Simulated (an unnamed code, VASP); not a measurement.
**One calculation of MoH5, two programs**

INCAR

```
SYSTEM = MoH5
PREC     = Accurate       ! precision mode
ENCUT    = 500            ! plane-wave cutoff, eV
EDIFF    = 1E-6           ! SCF threshold, eV
ISMEAR   = 0              ! smearing method
SIGMA    = 0.1            ! smearing width, eV
LREAL    = .False.        ! projectors in reciprocal space
LASPH    = .True.         ! aspherical terms in the spheres
NELM     = 200            ! most SCF steps
ALGO     = Normal         ! electronic algorithm
ISIF     = 2              ! what is computed and relaxed
LWAVE    = .False.        ! write WAVECAR
LCHARG   = .False.        ! write CHGCAR
ISPIN    = 2              ! spin polarisation
MAGMOM   = 0 0 0 0 0 1    ! initial moments
LORBIT   = 11             ! projections on sites
LMAXMIX  = 4              ! l up to which the mixer works
GGA      = PE             ! functional
NBANDS   = 22             ! bands
GGA_COMPAT= .False.
```

KPOINTS

```
regular mesh
0
Gamma
  6 6 4
  0 0 0
```

POSCAR

```
MoH5
1.0
    2.7004329720      0.0000000000      0.0000000000
    0.0000000000      2.7004329720      0.0000000000
    0.0000000000      0.0000000000      4.8258051765
H Mo
5 1
Direct
    0.5000000000      0.5000000000      0.4118159802
    0.5000000000      0.5000000000      0.5881840198
    0.0000000000      0.0000000000      0.3026622986
    0.0000000000      0.0000000000      0.6973377014
    0.0000000000      0.0000000000      0.5000000000
    0.5000000000      0.5000000000      0.0000000000
```

Input for the unnamed code:

```yaml
crystal:
  lattice:
    - [2.700432972, 0.0, 0.0]
    - [0.0, 2.700432972, 0.0]
    - [0.0, 0.0, 4.8258051765]
  atoms:
    - { symbol: H, position: [0.5, 0.5, 0.4118159802] }
    - { symbol: H, position: [0.5, 0.5, 0.5881840198] }
    - { symbol: H, position: [0.0, 0.0, 0.3026622986] }
    - { symbol: H, position: [0.0, 0.0, 0.6973377014] }
    - { symbol: H, position: [0.0, 0.0, 0.5] }
    - { symbol: Mo, position: [0.5, 0.5, 0.0], spin: 1.0 }
basis:
  ecutwfc: 420
kpoints:
  mp_grid: { grid: [6, 6, 4] }
hamiltonian:
  xc: pbe
scf:
  occupations: { method: gaussian, width: 0.1 }
  lower_state_search: "off"
output:
  forces: true
  stress: true
  eigenvalues: true
  populations: true
magnetization:
  spin_polarized: true
```

Change from the starting cell: species swapped into the Hf5Pb type (P4/mmm, No. 123).

Alike in both runs: task single point; functional PBE; k mesh 6 × 6 × 4; occupations gaussian, width 0.1 eV; collinear spin.

|  | VASP | unnamed code |
| --- | --- | --- |
| version | VASP 6.6.1 | unnamed code |
| potentials or method | VASP PAW PBE potentials, release 64 (H, Mo_sv) | scalar-relativistic, plane waves, PAW |
| plane-wave cutoff (eV) | 500 | 420 |
| valence electrons in the cell | 19 | 19 |

```csv
,VASP,unnamed code,unnamed code less VASP
gap on the k mesh at the Fermi level (eV),none,none,-
pressure (GPa),-0.1,0.0,+0.17
"traceless stress, the component that is largest in VASP (GPa)",0.17,0.15,-0.018
rms of the force components (eV/Å),0.005,0.006,+0.0012
net moment per atom (μB),0.00,0.00,0.000
```

Atom by atom the forces differ by 0.001 eV/Å (rms over components). A gap of «none» marks a metal or a gap that the smearing closes. With one functional, cell and mesh, what is left measures potentials, basis and numerics. The unnamed code's warnings: seeded moment not kept.

The k mesh is coarse, so the values compare programs but aren't converged.

Run times:

- unnamed code: 7.7 s of wall time on 1 thread of an Intel Xeon at 2.5 GHz (Skylake/Cascade Lake), started by `dft run input.yaml --threads 1 --pin off --max-ram 2560MiB --backend cpu --events-out ev --progress --plain --runs-dir out`.

Each time is that of a single run on a host shared with other jobs, which can slow it. A run may also have computed things that aren't shown. The unnamed code was a development build.
